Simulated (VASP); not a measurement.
# Co (Fm-3m) in VASP: further runs

The runs below take Co through single point, with PBE.

Program: VASP 6.6.1. These are calculated values, not measurements. Logs are shortened: lines on timing, memory, paths and dates and some standing lists are left out, and cuts for length are marked.

## 1. The cell of the first run

The structure is cubic, space group Fm-3m (No. 225). The conventional cell has a = 3.628 Å, b = 3.628 Å, c = 3.628 Å, α = 90.00°, β = 90.00°, γ = 90.00°. Within 3.4 Å of Co (site symmetry m-3m) lie 12 Co at 2.57 Å.

This isn't the form of Co at room conditions, which is hcp.

## 2. Single point, PBE

Input file INCAR:

```
PREC = Accurate
ENCUT = 600
EDIFF = 1E-6
ISMEAR = -1
SIGMA = 0.05
LREAL = False
LASPH = True
NELM = 120
ALGO = Normal
ISIF = 2
LWAVE = False
LCHARG = True
GGA = PE
LELF = True
LVHAR = True
NBANDS = 16
GGA_COMPAT = False
```

Input file KPOINTS:

```
regular mesh
0
Gamma
  11 11 11
```

Input file POSCAR:

```
Co
1.0
    3.6280000000      1.8140000000      1.8140000000
    1.8140000000      3.6280000000      1.8140000000
    1.8140000000      1.8140000000      3.6280000000
Co
2
Direct
    0.0000000000      0.0000000000      0.0000000000
    0.5000000000      0.5000000000      0.5000000000
```

Potentials or basis: VASP PAW PBE potentials, release 64 (Co).

The run is started by

```sh
> cat potpaw_PBE.64/Co/POTCAR > POTCAR
> mpirun -np 1 vasp_std > vasp.out
```

OUTCAR:

```text
PREC = Accurate
   ENCUT = 600
   EDIFF = 1E-6
   ISMEAR = -1
   LREAL = False
   LASPH = True
   NELM = 120
   ISIF = 2
   GGA = PE

 ion  position               nearest neighbor table
   1  0.000  0.000  0.000-   2 2.57   2 2.57   2 2.57   2 2.57   2 2.57   2 2.57
   2  0.500  0.500  0.500-   1 2.57   1 2.57   1 2.57   1 2.57   1 2.57   1 2.57

  LATTYP: Found a trigonal (rhomboedric) cell.
 ALAT       =     4.4433743934
 COS(alpha) =     0.8333333333

  Lattice vectors:

 A1 = (   3.6280000000,   1.8140000000,   1.8140000000)
 A2 = (   1.8140000000,   3.6280000000,   1.8140000000)
 A3 = (   1.8140000000,   1.8140000000,   3.6280000000)

Analysis of symmetry for initial positions (statically):
=====================================================================
 Subroutine PRICEL returns following result:

  LATTYP: Found a face centered cubic cell.
 ALAT       =     3.6280000000

  Lattice vectors:

 A1 = (   0.0000000000,  -1.8140000000,   1.8140000000)
 A2 = (  -1.8140000000,   0.0000000000,   1.8140000000)
 A3 = (  -1.8140000000,  -1.8140000000,   0.0000000000)

   2 primitive cells build up your supercell.

 Routine SETGRP: Setting up the symmetry group for a
 trigonal (rhombohedral) supercell.

 Subroutine GETGRP returns: Found 12 space group operations
 (whereof 12 operations were pure point group operations)
 out of a pool of 12 trial point group operations.

The static configuration has the point symmetry D_3d.

Analysis of symmetry for dynamics (positions and initial velocities):
=====================================================================
 Subroutine PRICEL returns following result:

  LATTYP: Found a face centered cubic cell.
 ALAT       =     3.6280000000

  Lattice vectors:

 A1 = (   0.0000000000,  -1.8140000000,   1.8140000000)
 A2 = (  -1.8140000000,   0.0000000000,   1.8140000000)
 A3 = (  -1.8140000000,  -1.8140000000,   0.0000000000)

   2 primitive cells build up your supercell.

 Routine SETGRP: Setting up the symmetry group for a
 trigonal (rhombohedral) supercell.

 Subroutine GETGRP returns: Found 12 space group operations
 (whereof 12 operations were pure point group operations)
 out of a pool of 12 trial point group operations.

The dynamic configuration has the point symmetry D_3d.

 Subroutine INISYM returns: Found 12 space group operations
 (whereof 12 operations are pure point group operations),
 and found     2 'primitive' translations

----------------------------------------------------------------------------------------

                                     Primitive cell

  volume of cell :      11.9383

  direct lattice vectors                    reciprocal lattice vectors
     0.000000000 -1.814000000  1.814000000     0.275633958 -0.275633958  0.275633958
    -1.814000000  0.000000000  1.814000000    -0.275633958  0.275633958  0.275633958
    -1.814000000 -1.814000000  0.000000000    -0.275633958 -0.275633958 -0.275633958

  length of vectors
     2.565383402  2.565383402  2.565383402     0.477412020  0.477412020  0.477412020

  position of ions in fractional coordinates (direct lattice)
     0.000000000  0.000000000  0.000000000

  ion indices of the primitive-cell ions
   primitive index   ion index
                 1           1

----------------------------------------------------------------------------------------

 KPOINTS: regular mesh

Automatic generation of k-mesh.
 Grid dimensions read from file:
 generate k-points for:   11   11   11

 Generating k-lattice:

  Cartesian coordinates                     Fractional coordinates (reciprocal lattice)
     0.037586449 -0.012528816 -0.012528816     0.090909091 -0.000000000 -0.000000000
    -0.012528816  0.037586449 -0.012528816    -0.000000000  0.090909091 -0.000000000
    -0.012528816 -0.012528816  0.037586449     0.000000000  0.000000000  0.090909091

  Length of vectors
     0.041553383  0.041553383  0.041553383

  Shift w.r.t. Gamma in fractional coordinates (k-lattice)
     0.000000000  0.000000000  0.000000000

 Subroutine IBZKPT returns following result:
 ===========================================

 Found    146 irreducible k-points:

 Following reciprocal coordinates:
            Coordinates               Weight
  0.000000  0.000000  0.000000      1.000000
  0.090909  0.000000  0.000000      6.000000
  0.181818 -0.000000 -0.000000      6.000000
  0.272727  0.000000  0.000000      6.000000
  0.363636  0.000000 -0.000000      6.000000
  0.454545 -0.000000  0.000000      6.000000
[... 16 lines left out ...]
 -0.272727  0.181818 -0.000000     12.000000
 -0.181818  0.181818  0.000000      6.000000
 [... further k-points ...]
   k-points           NKPTS =    146   k-points in BZ     NKDIM =    146   number of bands    NBANDS=     16
   number of dos      NEDOS =    301   number of ions     NIONS =      2
   total plane-waves  NPLWV =  46656
   dimension x,y,z NGX =    36 NGY =   36 NGZ =   36
   dimension x,y,z NGXF=    72 NGYF=   72 NGZF=   72
   ions per type =               2
   NGX,Y,Z   is equivalent  to a cutoff of  13.47, 13.47, 13.47 a.u.
   NGXF,Y,Z  is equivalent  to a cutoff of  26.94, 26.94, 26.94 a.u.
 SYSTEM =  unknown system
   PREC   = accura    normal or accurate (medium, high low for compatibility)
   ISTART =      0    job   : 0-new  1-cont  2-samecut
   ICHARG =      2    charge: 1-file 2-atom 10-const
   ISPIN  =      1    spin polarized calculation?
   LNONCOLLINEAR =      F non collinear calculations
   LSORBIT =      F    spin-orbit coupling
   LASPH  =      T    aspherical Exc in radial PAW
   ENCUT  =  600.0 eV  44.10 Ry    6.64 a.u.   8.87  8.87  8.87*2*pi/ulx,y,z
   NELM   =    120;   NELMIN=  2; NELMDL= -5     # of ELM steps
   EDIFF  = 0.1E-05   stopping-criterion for ELM
   LREAL  =      F    real-space projection
   EDIFFG = 0.1E-04   stopping-criterion for IOM
   NSW    =      0    number of steps for IOM
   IBRION =     -1    ionic relax: 0-MD 1-quasi-New 2-CG
   NFREE  =      0    steps in history (QN), initial steepest desc. (CG)
   ISIF   =      2    stress and relaxation
   ISYM   =      2    0-nonsym 1-usesym 2-fastsym
   POTIM  = 0.5000    time-step for ionic-motion
   TEBEG  =    0.0;   TEEND  =   0.0 temperature during run
   PSTRESS=    0.0 pullay stress
   NELECT =      18.0000    total number of electrons
   NUPDOWN=      -1.0000    fix difference up-down
   EMIN   =  10.00;   EMAX   =-10.00  energy-range for DOS
   EFERMI =   0.00;   METHOD = LEGACY
   ISMEAR =    -1;   SIGMA  =   0.05  broadening in eV -4-tet -1-fermi 0-gaus
   EFERMI_NEDOS =   21; number of points for ismear=-14 and -15
   IALGO  =     38    algorithm
   IMIX   =      4    mixing-type and parameters
     AMIX     =   0.40;   BMIX     =  1.00
     AMIX_MAG =   1.60;   BMIX_MAG =  1.00
  volume/ion in A,a.u.               =      11.94        80.56
  Fermi-wavevector in a.u.,A,eV,Ry     =   1.489962  2.815619 30.204734  2.219985
  Thomas-Fermi vector in A             =   2.602804
   LORBIT       =      0    0 simple, 1 ext, 2 COOP (PROOUT), +10 PAW based schemes
   GGA     = PE    functional components
   LHFCALC =     F    Hartree Fock is set to
   AEXX    =    0.0000 exact exchange contribution
   IVDW    =     0    specifies the selected vdW correction
   LEPSILON=     F    determine dielectric tensor
   LRPA    =     F    only Hartree local field effects (RPA)
 non-spin polarized calculation
  energy-cutoff  :      600.00
  volume of cell :       23.88
 maximum number of plane-waves:       814
   NGX = 17   NGY = 17   NGZ = 17

 number of electron      18.0000000 magnetization

 Free energy of the ion-electron system (eV)
  ---------------------------------------------------
  ext. energy  EPLUGINS =         0.00000000
  ---------------------------------------------------
  free energy    TOTEN  =       -13.37540375 eV

  energy without entropy =      -13.32602219  energy(sigma->0) =      -13.35071297

 E-fermi :   8.7369     XC(G=0): -12.8675

 val. band max:        8.7364700603   @ k =  -0.4545   0.4545   0.1818
 cond. band min:       8.7369613016   @ k =  -0.3636  -0.3636   0.2727
 fundamental gap:      0.0004912413
 Fermi energy:         8.7368790685

 k-point     1 :       0.0000    0.0000    0.0000
  band No.  band energies     occupation
      1       0.5901      2.00000
      2       4.6964      2.00000
      3       7.1448      2.00000
      4       7.1448      2.00000
      5       7.1898      2.00000
      6       7.1905      2.00000
[... 8 lines left out ...]
     15      31.0906      0.00000
     16      32.3921      0.00000

 k-point     2 :       0.0909    0.0000    0.0000
  band No.  band energies     occupation
      1       0.8698      2.00000
      2       4.8735      2.00000
      3       6.9988      2.00000
      4       7.0952      2.00000
      5       7.2608      2.00000
      6       7.2625      2.00000
[... 8 lines left out ...]
     15      30.4046      0.00000
     16      30.9047      0.00000

 k-point     3 :       0.1818   -0.0000   -0.0000
  band No.  band energies     occupation
      1       1.6793      2.00000
      2       5.3350      2.00000
      3       6.6019      2.00000
      4       6.8473      2.00000
      5       7.1961      2.00000
      6       7.4379      2.00000
[... 8 lines left out ...]
     15      27.6663      0.00000
     16      29.1464      0.00000

 k-point     4 :       0.2727    0.0000    0.0000
  band No.  band energies     occupation
      1       2.9060      2.00000
      2       5.8072      2.00000
      3       6.1892      2.00000
      4       6.5437      2.00000
      5       6.8989      2.00000
      6       7.4059      2.00000
[... 8 lines left out ...]
     15      24.3132      0.00000
     16      27.6158      0.00000
[... 324 lines left out ...]
 k-point    22 :      -0.3636    0.1818    0.0000
  band No.  band energies     occupation
      1       5.5577      2.00000
      2       5.6976      2.00000
      3       6.1478      2.00000
      4       6.4329      2.00000
      5       6.6622      2.00000
      6       6.8037      2.00000
[... 8 lines left out ...]
     15      20.1880      0.00000
     16      20.9486      0.00000

 k-point    23 :      -0.2727    0.1818   -0.0000
  band No.  band energies     occupation
      1       4.7215      2.00000
      2       5.7328      2.00000
      3       6.2669      2.00000
      4       6.4779      2.00000
      5       6.7058      2.00000
      6       6.9308      2.00000
[... 8 lines left out ...]
     15      20.7861      0.00000
     16      20.7886      0.00000

 k-point    24 :      -0.1818    0.1818    0.0000
  band No.  band energies     occupation
      1       3.5017      2.00000
      2       5.9122      2.00000
      3       6.1623      2.00000
      4       6.5690      2.00000
      5       6.6633      2.00000
      6       7.2447      2.00000
[... 8 lines left out ...]
     15      21.8291      0.00000
     16      23.6798      0.00000

 [... further k-points ...]
[... 5 lines left out ...]
  --------------------------------------------------------------------------------------
  -------------------------------------------------------------------------------------
  Total       -3.9276853     -3.9276853     -3.9276853     -0.0137569     -0.0137569     -0.0137569
  in kB     -263.5575307   -263.5575307   -263.5575307     -0.9231200     -0.9231200     -0.9231200
  external PRESSURE =    -263.5575307 kB  Pullay stress =       0.0000000 kB

 VOLUME and BASIS-vectors are now :
 -----------------------------------------------------------------------------
  energy-cutoff  :      600.00
  volume of cell :       23.88
      direct lattice vectors                 reciprocal lattice vectors
     3.628000000  1.814000000  1.814000000     0.413450937 -0.137816979 -0.137816979
     1.814000000  3.628000000  1.814000000    -0.137816979  0.413450937 -0.137816979
     1.814000000  1.814000000  3.628000000    -0.137816979 -0.137816979  0.413450937

 POSITION                                       TOTAL-FORCE (eV/Angst)
 -----------------------------------------------------------------------------------
      0.00000      0.00000      0.00000        -0.000000     -0.000000      0.000000
      3.62800      3.62800      3.62800         0.000000      0.000000     -0.000000
 -----------------------------------------------------------------------------------
    total drift:                                0.000000      0.000000      0.000000

  FREE ENERGIE OF THE ION-ELECTRON SYSTEM (eV)
  ---------------------------------------------------
  free  energy   TOTEN  =       -13.3754037490 eV

  energy  without entropy=      -13.3260221922  energy(sigma->0) =      -13.35071297
```

It took 2.5 min on 1 thread of Intel Xeon Platinum 8375C at 2.90GHz (Ice Lake), shared host; peak memory 0.22 GiB.

Results:

* Free energy: -13.3754 eV
* Pressure: -26.4 GPa
* Band gap on the k mesh: zero (bands 9 and 10 overlap by 0.98 eV)

Caveat: the cell stands under tension; the run has no spin polarisation. Spin polarisation is off, so any magnetic state and its effect on volume and gap are missing.

## 3. Single point, PBE, collinear spin, ferromagnetic start

Input file INCAR:

```
SYSTEM = Co
ALGO = Normal
EDIFF = 1E-6
ENCUT = 600
GGA = PE
GGA_COMPAT = .FALSE.
ISIF = 2
ISMEAR = -1
ISPIN = 2
LASPH = .TRUE.
LCHARG = .FALSE.
LMAXMIX = 4
LORBIT = 11
LREAL = .FALSE.
LWAVE = .FALSE.
MAGMOM = 3 3
NBANDS = 20
NELM = 200
PREC = Accurate
SIGMA = 0.05
```

Input file KPOINTS:

```
k-points
0
G
  11 11 11
  0 0 0
```

POSCAR is that of step 2.

Potentials or basis: VASP PAW PBE potentials, release 64 (Co).

The run is started by

```sh
> cat potpaw_PBE.64/Co/POTCAR > POTCAR
> mpirun -np 1 vasp_std > vasp.out
```

Wall time 7 min (1 thread of Intel Xeon Platinum 8375C at 2.90GHz (Ice Lake), shared host); peak memory 0.31 GiB.

The run converged. Its results:

```yaml
Free_energy: -13.9275 eV
Pressure: -15.9 GPa
Net_moment: 3.38 μB per cell
Site_moments: Co +1.73 μB
Valence_electrons_inside_the_program's_atomic_spheres: Co 8.10
```

Levels at points of the mesh, in eV from the Fermi level:
Spin up:
| k point | band 7 | band 8 | band 9 | band 10 | band 11 | band 12 | band 13 | band 14 | band 15 | band 16 |
| --- | --- | --- | --- | --- | --- | --- | --- | --- | --- | --- |
| (0.00, 0.00, 0.00) | -2.62 | -1.77 | -1.77 | -0.97 | -0.97 | -0.24 | 5.29 | 20.81 | 22.20 | 23.17 |
Spin down:
```csv
k point,band 5,band 6,band 7,band 8,band 9,band 10
"(0.00, 0.00, 0.00)",-1.01,-1.00,-1.00,-0.31,0.29,0.29
```

Caveat: the cell stands under tension.

## 4. Single point, PBE, collinear spin, ferromagnetic start

Input file INCAR:

```
ALGO = Normal
EDIFF = 1E-6
ENCUT = 600
GGA = PE
GGA_COMPAT = F
ISIF = 2
ISMEAR = -1
ISPIN = 2
LASPH = T
LCHARG = F
LMAXMIX = 4
LORBIT = 11
LREAL = F
LWAVE = F
MAGMOM = 1.97 1.97
NBANDS = 20
NELM = 200
PREC = Accurate
SIGMA = 0.05
```

Input file KPOINTS:

```
k-points
0
Gamma
  11 11 11
```

POSCAR is that of step 3.

Potentials or basis: VASP PAW PBE potentials, release 64 (Co).

The run is started by

```sh
> cat potpaw_PBE.64/Co/POTCAR > POTCAR
> mpirun -np 1 vasp_std > vasp.out
```

OUTCAR:

```text
EDIFF = 1E-6
   ENCUT = 600
   GGA = PE
   ISIF = 2
   ISMEAR = -1
   ISPIN = 2
   LASPH = T
   LORBIT = 11
   LREAL = F
   NELM = 200
   PREC = Accurate

 ion  position               nearest neighbor table
   1  0.000  0.000  0.000-   2 2.57   2 2.57   2 2.57   2 2.57   2 2.57   2 2.57
   2  0.500  0.500  0.500-   1 2.57   1 2.57   1 2.57   1 2.57   1 2.57   1 2.57

  LATTYP: Found a trigonal (rhomboedric) cell.
 ALAT       =     4.4433743934
 COS(alpha) =     0.8333333333

  Lattice vectors:

 A1 = (   3.6280000000,   1.8140000000,   1.8140000000)
 A2 = (   1.8140000000,   3.6280000000,   1.8140000000)
 A3 = (   1.8140000000,   1.8140000000,   3.6280000000)

Analysis of symmetry for initial positions (statically):
=====================================================================
 Subroutine PRICEL returns following result:

  LATTYP: Found a face centered cubic cell.
 ALAT       =     3.6280000000
[... 12 lines left out ...]
 Subroutine GETGRP returns: Found 12 space group operations
 (whereof 12 operations were pure point group operations)
 out of a pool of 12 trial point group operations.

[... 758 lines left out ...]
 k-point     1 :       0.0000    0.0000    0.0000
  band No.  band energies     occupation
      1       0.5994      1.00000
      2       5.2008      1.00000
      3       8.0791      1.00000
      4       8.0791      1.00000
      5       8.0816      1.00000
      6       8.0929      1.00000
[... 541 lines left out ...]
     19      34.7457      0.00000
     20      35.3635      0.00000

 [... further k-points ...]
[... 5 lines left out ...]
  --------------------------------------------------------------------------------------
  -------------------------------------------------------------------------------------
  Total       -2.3807916     -2.3807916     -2.3807916     -0.0036482     -0.0036482     -0.0036482
  in kB     -159.7570820   -159.7570820   -159.7570820     -0.2448063     -0.2448063     -0.2448063
  external PRESSURE =    -159.7570820 kB  Pullay stress =       0.0000000 kB

 VOLUME and BASIS-vectors are now :
 -----------------------------------------------------------------------------
  energy-cutoff  :      600.00
  volume of cell :       23.88
      direct lattice vectors                 reciprocal lattice vectors
     3.628000000  1.814000000  1.814000000     0.413450937 -0.137816979 -0.137816979
     1.814000000  3.628000000  1.814000000    -0.137816979  0.413450937 -0.137816979
     1.814000000  1.814000000  3.628000000    -0.137816979 -0.137816979  0.413450937

 POSITION                                       TOTAL-FORCE (eV/Angst)
 -----------------------------------------------------------------------------------
      0.00000      0.00000      0.00000        -0.000000      0.000000     -0.000000
      3.62800      3.62800      3.62800         0.000000     -0.000000      0.000000
 -----------------------------------------------------------------------------------
    total drift:                                0.000000      0.000000      0.000000

  FREE ENERGIE OF THE ION-ELECTRON SYSTEM (eV)
  ---------------------------------------------------
  free  energy   TOTEN  =       -13.9274935986 eV

  energy  without entropy=      -13.9023909651  energy(sigma->0) =      -13.91494228

 total charge

# of ion       s       p       d       tot
------------------------------------------
    1        0.452   0.447   7.202   8.101
    2        0.452   0.447   7.202   8.101
--------------------------------------------------
tot          0.904   0.894  14.404  16.202

 magnetization (x)

# of ion       s       p       d       tot
------------------------------------------
    1       -0.012  -0.046   1.783   1.725
    2       -0.012  -0.046   1.783   1.725
--------------------------------------------------
tot         -0.023  -0.092   3.566   3.451
```

stdout:

```text
POSCAR found type information on POSCAR Co
 POSCAR found :  1 types and       2 ions
 scaLAPACK will be used
 LDA part: xc-table for (Slater+PW92), standard interpolation
 POSCAR, INCAR and KPOINTS ok, starting setup
 FFT: planning ... GRIDC
 FFT: planning ... GRID_SOFT
 FFT: planning ... GRID
 WAVECAR not read
 entering main loop
```

Wall time 6.4 min (1 thread of Intel Xeon Platinum 8375C at 2.90GHz (Ice Lake), shared host); peak memory 0.31 GiB.

What came out:

| Quantity | Value |
| --- | --- |
| Free energy | -13.9275 eV |
| Pressure | -16.0 GPa |
| Net moment | 3.38 μB per cell |
| Site moments | Co +1.73 μB |
| Valence electrons inside the program's atomic spheres | Co 8.10 |

Caveat: the cell stands under tension.

(Continued in part 2 of 2.)
